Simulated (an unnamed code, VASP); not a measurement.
**One calculation of V2F3, two programs**

```
V F
1.0
     3.33180    0.00000    0.00000
    -1.66590    2.88542    0.00000
     0.00000    0.00000    7.31413
V F
2 3
Cartesian
  0.0000 1.9236 1.4795
  1.6659 0.9618 5.8346
  0.0000 0.0000 0.0000
  0.0000 1.9236 4.9399
  1.6659 0.9618 2.3743
```

Alike in both runs: functional PBE; k mesh 6 × 6 × 4; occupations gaussian, width 0.1 eV; collinear spin.

The unnamed code relaxed the structure, and its values are those at the end. VASP's run is a single point on that final structure, the one shown.

|  | VASP | unnamed code |
| --- | --- | --- |
| version | VASP 6.6.1 | unnamed code |
| potentials or method | VASP PAW PBE potentials, release 64 (V_sv, F) | scalar-relativistic, plane waves, PAW |
| plane-wave cutoff (eV) | 520 | 420 |
| valence electrons in the cell | 47 | 47 |

The unnamed code gave:

* gap on the k mesh at the Fermi level (eV): none
* pressure (GPa): 0.0
* rms of the force components (eV/Å): 0.001
* net moment per atom (μB): 1.39
* size of the moment on the site where the two differ most (μB): 2.43

Problem. What did VASP give for the same quantities?

Solution. gap on the k mesh at the Fermi level (eV): none; pressure (GPa): 0.1; rms of the force components (eV/Å): 0.013; net moment per atom (μB): 1.39; size of the moment on the site where the two differ most (μB): 2.93.

Site moments also hang on the region over which each program counts them. A gap of «none» marks a metal or a gap that the smearing closes.

The k mesh is coarse, so the values compare programs but aren't converged.

Time and hardware:

- unnamed code: 133 s of wall time on 1 thread of an Arm Neoverse V1, started by `dft run input.yaml --threads 1 --pin off --max-ram 2560MiB --backend cpu --events-out ev --progress --plain --runs-dir out`.

Each time is that of a single run on a host shared with other jobs, which can slow it. The unnamed code's time covers its whole relaxation, of 21 steps. The unnamed code was a development build.
